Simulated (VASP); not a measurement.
Write the native input for VASP 6.6.1 that does the following.

```
Task                   : single point
Functional             : LDA
Potentials or basis    : VASP PAW LDA potentials, release 64 (B, N)
Cutoff                 : 600 eV
k mesh                 : 12 × 12 × 12
Occupations            : gaussian, width 0.05 eV
Spin                   : no spin polarisation
Dipole correction      : no
Further INCAR settings : ALGO = Normal; EDIFF = 1e-06; NBANDS = 11
```

The structure of BN lies in POSCAR:

```
BN
1.0
   -0.0894998886      1.8735906675      1.7899977716
    1.7899977716     -0.0894998886      1.7899977716
    1.7004978830      1.7840907790      0.0000000000
B N
1 1
Direct
    0.0000000000      0.0000000000      0.0000000000
    0.7500000000      0.7500000000      0.7500000000
```

This cell differs from its parent crystal: engineering shear strain xz -0.1000, normal strain along z +0.0467.

These files were run (other wordings do the same):

INCAR

```
SYSTEM = BN
PREC = Accurate ; ENCUT = 600
EDIFF = 1E-6 ; ISMEAR = 0
SIGMA = 0.05 ; LREAL = .False.
LASPH = .True. ; NELM = 120
ALGO = Normal ; ISIF = 2
LWAVE = .False. ; LCHARG = .True.
LELF = .True. ; LVHAR = .True.
NBANDS = 11 ; GGA_COMPAT = .False.
```

KPOINTS

```
Automatic mesh
0
Gamma
  12 12 12
  0 0 0
```

Potentials or basis: VASP PAW LDA potentials, release 64 (B, N).

Launch:

```sh
$ cat potpaw_LDA.64/B/POTCAR potpaw_LDA.64/N/POTCAR > POTCAR
$ mpirun -np 1 vasp_std > vasp.out
```

Results of the run:

```
Pressure               : -11.9 GPa
Largest force          : 0.092 eV/Å
Band gap on the k mesh : 3.38 eV (least direct gap 7.09 eV)
```

Caveat: the cell differs from its parent crystal (engineering shear strain xz -0.1000, normal strain along z +0.0467); the stress differs along the axes, from -30 to -1 GPa.

Wall time 31 s on 1 thread of Intel(R) Xeon(R) Platinum 8375C CPU @ 2.90GHz (Ice Lake), on a shared host, peak memory 0.18 GiB.
